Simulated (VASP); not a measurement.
# Hf (Pm-3m) in VASP: single point with r2SCAN

Aim: the single point of Hf with r2SCAN.

Everything below comes from runs of VASP 6.6.1. Logs are shortened: lines on timing, memory, paths and dates and some standing lists are left out, and cuts for length are marked.

### 1 The cell of the first run

Symmetry: Pm-3m, No. 221, cubic system. The conventional cell has a = 2.865 Å, b = 2.865 Å, c = 2.865 Å, α = 90.00°, β = 90.00°, γ = 90.00°. Hf (site symmetry m-3m) has 6 Hf at 2.87 Å within 3.8 Å.

This isn't the form of Hf at room conditions, which is hcp.

### 2 Single point, r2SCAN

Input file POSCAR:

```
Hf
1.0
   -0.9550862996      1.9101725992      1.9101725992
    1.9101725992     -0.9550862996      1.9101725992
    1.9101725992      1.9101725992     -0.9550862996
Hf
1
Direct
    0.0000000000      0.0000000000      0.0000000000
```

Input file INCAR.step1:

```
ALGO = Normal
EDIFF = 1E-4
ENCUT = 520
GGA = PE
ISMEAR = 0
LASPH = T
LCHARG = F
LREAL = F
LWAVE = T
NBANDS = 11
NELM = 80
PREC = Accurate
SIGMA = 0.15
```

Input file INCAR.step2:

```
ALGO = Normal
EDIFF = 1E-6
ENCUT = 520
ISIF = 2
ISMEAR = 0
ISTART = 1
LASPH = T
LCHARG = F
LMIXTAU = T
LREAL = F
LWAVE = F
METAGGA = R2SCAN
NBANDS = 11
NELM = 80
PREC = Accurate
SIGMA = 0.15
```

Input file KPOINTS:

```
k-points
0
Gamma
  20 20 20
```

Potentials or basis: VASP PAW PBE potentials, release 64 (Hf_pv).

Launch:

```sh
$ cat potpaw_PBE.64/Hf_pv/POTCAR > POTCAR
$ cp INCAR.step1 INCAR
$ mpirun -np 1 vasp_std > vasp.out
$ cp INCAR.step2 INCAR
$ mpirun -np 1 vasp_std > vasp.out
```

OUTCAR:

```text
EDIFF = 1E-6
   ENCUT = 520
   ISIF = 2
   ISMEAR = 0
   ISTART = 1
   LASPH = T
   LREAL = F
   METAGGA = R2SCAN
   NELM = 80
   PREC = Accurate

 ion  position               nearest neighbor table
   1  0.000  0.000  0.000-

  LATTYP: Found a simple cubic cell.
 ALAT       =     2.8652588988

  Lattice vectors:

 A1 = (  -0.9550862996,   1.9101725992,   1.9101725992)
 A2 = (   1.9101725992,  -0.9550862996,   1.9101725992)
 A3 = (   1.9101725992,   1.9101725992,  -0.9550862996)

Analysis of symmetry for initial positions (statically):
=====================================================================
 Subroutine PRICEL returns:
 Original cell was already a primitive cell.

 Routine SETGRP: Setting up the symmetry group for a
 simple cubic supercell.

 Subroutine GETGRP returns: Found 48 space group operations
 (whereof 48 operations were pure point group operations)
 out of a pool of 48 trial point group operations.

The static configuration has the point symmetry O_h .

Analysis of symmetry for dynamics (positions and initial velocities):
=====================================================================
 Subroutine PRICEL returns:
 Original cell was already a primitive cell.

 Routine SETGRP: Setting up the symmetry group for a
 simple cubic supercell.

 Subroutine GETGRP returns: Found 48 space group operations
 (whereof 48 operations were pure point group operations)
 out of a pool of 48 trial point group operations.

The dynamic configuration has the point symmetry O_h .

 Subroutine INISYM returns: Found 48 space group operations
 (whereof 48 operations are pure point group operations),
 and found     1 'primitive' translations

----------------------------------------------------------------------------------------

                                     Primitive cell

  volume of cell :      23.5229

  direct lattice vectors                    reciprocal lattice vectors
    -0.955086300  1.910172599  1.910172599    -0.116336200  0.232672401  0.232672401
     1.910172599 -0.955086300  1.910172599     0.232672401 -0.116336200  0.232672401
     1.910172599  1.910172599 -0.955086300     0.232672401  0.232672401 -0.116336200

  length of vectors
     2.865258899  2.865258899  2.865258899     0.349008601  0.349008601  0.349008601

  position of ions in fractional coordinates (direct lattice)
     0.000000000  0.000000000  0.000000000
[... 81 lines left out ...]
   NFREE  =      0    steps in history (QN), initial steepest desc. (CG)
   ISIF   =      2    stress and relaxation
   ISYM   =      2    0-nonsym 1-usesym 2-fastsym
   POTIM  = 0.5000    time-step for ionic-motion
   TEBEG  =    0.0;   TEEND  =   0.0 temperature during run
   PSTRESS=    0.0 pullay stress
   NELECT =      10.0000    total number of electrons
   NUPDOWN=      -1.0000    fix difference up-down
   EMIN   =  10.00;   EMAX   =-10.00  energy-range for DOS
   EFERMI =   0.00;   METHOD = LEGACY
   ISMEAR =     0;   SIGMA  =   0.15  broadening in eV -4-tet -1-fermi 0-gaus
   EFERMI_NEDOS =   21; number of points for ismear=-14 and -15
   IALGO  =     38    algorithm
   IMIX   =      4    mixing-type and parameters
     AMIX     =   0.40;   BMIX     =  1.00
     AMIX_MAG =   1.60;   BMIX_MAG =  1.00
  volume/ion in A,a.u.               =      23.52       158.74
  Fermi-wavevector in a.u.,A,eV,Ry     =   1.230961  2.326179 20.616432  1.515265
  Thomas-Fermi vector in A             =   2.365789
   LORBIT       =      0    0 simple, 1 ext, 2 COOP (PROOUT), +10 PAW based schemes
   METAGGA = R2SCAN    functional components
   LHFCALC =     F    Hartree Fock is set to
   AEXX    =    0.0000 exact exchange contribution
   IVDW    =     0    specifies the selected vdW correction
   LEPSILON=     F    determine dielectric tensor
   LRPA    =     F    only Hartree local field effects (RPA)
 non-spin polarized calculation
 Gauss-broadening in eV      SIGMA  =   0.15
  energy-cutoff  :      520.00
  volume of cell :       23.52
 maximum number of plane-waves:       655
 NGX is ok and might be reduce to    24

 number of electron       9.9999998 magnetization

 Free energy of the ion-electron system (eV)
  ---------------------------------------------------
  ext. energy  EPLUGINS =         0.00000000
  ---------------------------------------------------
  free energy    TOTEN  =       -43.93296475 eV

  energy without entropy =      -43.91567126  energy(sigma->0) =      -43.92431801

 E-fermi :   4.0358     XC(G=0): -11.8461

 val. band max:        4.0349694207   @ k =   0.5000   0.3500   0.1500
 cond. band min:       4.0406719332   @ k =   0.3000   0.0500   0.0000
 fundamental gap:      0.0057025125
 Fermi energy:         4.0357944136

 k-point     1 :       0.0000    0.0000    0.0000
  band No.  band energies     occupation
      1     -26.8813      2.00000
      2     -26.8812      2.00000
      3     -26.8812      2.00000
      4      -2.9518      2.00000
      5       2.4045      2.00000
      6       2.4045      2.00000
      7      11.2855      0.00000
      8      11.2855      0.00000
      9      11.2855      0.00000
     10      16.1329      0.00000
     11      18.1584      0.00000
[... 309 lines left out ...]
 k-point    24 :       0.2000    0.1000    0.0000
  band No.  band energies     occupation
      1     -27.2799      2.00000
      2     -26.9601      2.00000
      3     -26.8377      2.00000
      4      -1.6150      2.00000
      5       2.9262      2.00000
      6       3.5213      2.00000
      7       8.8978      0.00000
      8       9.6215      0.00000
      9      10.9390      0.00000
     10      15.3492      0.00000
     11      16.1329      0.00000

 [... further k-points ...]

------------------------ aborting loop because EDIFF is reached ----------------------------------------

  FORCE on cell =-STRESS in cart. coord.  units (eV):
  Direction    XX          YY          ZZ          XY          YZ          ZX
  --------------------------------------------------------------------------------------
  -------------------------------------------------------------------------------------
  Total        0.3403076      0.3403076      0.3403076      0.0000000      0.0000000      0.0000000
  in kB       23.1787849     23.1787849     23.1787849      0.0000000      0.0000000      0.0000000
  external PRESSURE =      23.1787849 kB  Pullay stress =       0.0000000 kB

 VOLUME and BASIS-vectors are now :
 -----------------------------------------------------------------------------
  energy-cutoff  :      520.00
  volume of cell :       23.52
      direct lattice vectors                 reciprocal lattice vectors
    -0.955086300  1.910172599  1.910172599    -0.116336200  0.232672401  0.232672401
     1.910172599 -0.955086300  1.910172599     0.232672401 -0.116336200  0.232672401
     1.910172599  1.910172599 -0.955086300     0.232672401  0.232672401 -0.116336200

 POSITION                                       TOTAL-FORCE (eV/Angst)
 -----------------------------------------------------------------------------------
      0.00000      0.00000      0.00000         0.000000      0.000000      0.000000
 -----------------------------------------------------------------------------------
    total drift:                               -0.000000      0.000000     -0.000000

  FREE ENERGIE OF THE ION-ELECTRON SYSTEM (eV)
  ---------------------------------------------------
  free  energy   TOTEN  =       -43.9329647545 eV

  energy  without entropy=      -43.9156712573  energy(sigma->0) =      -43.92431801
```

OUTCAR.step1:

```text
EDIFF = 1E-4
   ENCUT = 520
   GGA = PE
   ISMEAR = 0
   LASPH = T
[... 554 lines left out ...]

 POSITION                                       TOTAL-FORCE (eV/Angst)
 -----------------------------------------------------------------------------------
      0.00000      0.00000      0.00000        -0.000000      0.000000      0.000000
 -----------------------------------------------------------------------------------
    total drift:                                0.000000     -0.000000     -0.000000

  FREE ENERGIE OF THE ION-ELECTRON SYSTEM (eV)
  ---------------------------------------------------
  free  energy   TOTEN  =        -8.8372265849 eV

  energy  without entropy=       -8.8185967693  energy(sigma->0) =       -8.82791168
```

Run time: 7.8 min. Hardware: 1 thread of Intel Xeon 8259CL, shared host; peak memory 0.17 GiB.

Results:

```
Free energy            : -43.9330 eV
Pressure               : 2.3 GPa
Band gap on the k mesh : zero (bands 5 and 6 overlap by 2.64 eV)
```

Caveat: the PAW data sets were made with another functional, which shifts forces and pressure a little; spin-orbit coupling is left out, which moves the levels of the heavy elements.
